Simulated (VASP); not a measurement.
**Ho3N: single point with PBE**

Crystal: Ho3N.

```
Ho N
1.0
    -2.85079    2.85079    2.85079
     2.85079   -2.85079    2.85079
     2.85079    2.85079   -2.85079
Ho N
3 1
Direct
  0.00000 0.50000 0.50000
  0.50000 0.00000 0.50000
  0.50000 0.50000 0.00000
  0.00000 0.00000 0.00000
```

The cell was built from a structure type or drawn by symmetry, and may not be a known phase.

```yaml
Program: VASP 6.6.1
Task: single point
Functional: PBE
Potentials_or_basis: VASP PAW PBE potentials, release 64 (Ho_3, N), 4f in core
Cutoff: 600 eV
k_mesh: 5 × 5 × 5
Occupations: gaussian, width 0.2 eV
Spin: no spin polarisation
Dipole_correction: no
Mended: yes
Further_INCAR_settings: ALGO = Normal; EDIFF = 1e-06; NBANDS = 24
```

```
Pressure               : 0.4 GPa
Band gap on the k mesh : zero (bands 16 and 17 overlap by 1.97 eV)
```

Levels at points of the mesh, in eV from the Fermi level:
| k point | band 12 | band 13 | band 14 | band 15 | band 16 | band 17 | band 18 | band 19 | band 20 | band 21 |
| --- | --- | --- | --- | --- | --- | --- | --- | --- | --- | --- |
| (0.00, 0.00, 0.00) | -1.97 | -1.97 | -1.97 | -1.28 | -1.28 | -1.28 | -0.70 | -0.70 | 3.33 | 5.09 |

Run time: 33 s on 1 thread of Intel(R) Xeon(R) Platinum 8259CL CPU @ 2.50GHz (Skylake/Cascade Lake) (shared host), peak memory 0.24 GiB.

Caveat: spin-orbit coupling is left out, which moves the levels of the heavy elements; the 4f electrons are frozen in the core, so they carry no moment and show no levels; the run has no spin polarisation. Spin polarisation is off, so any magnetic state and its effect on volume and gap are missing.
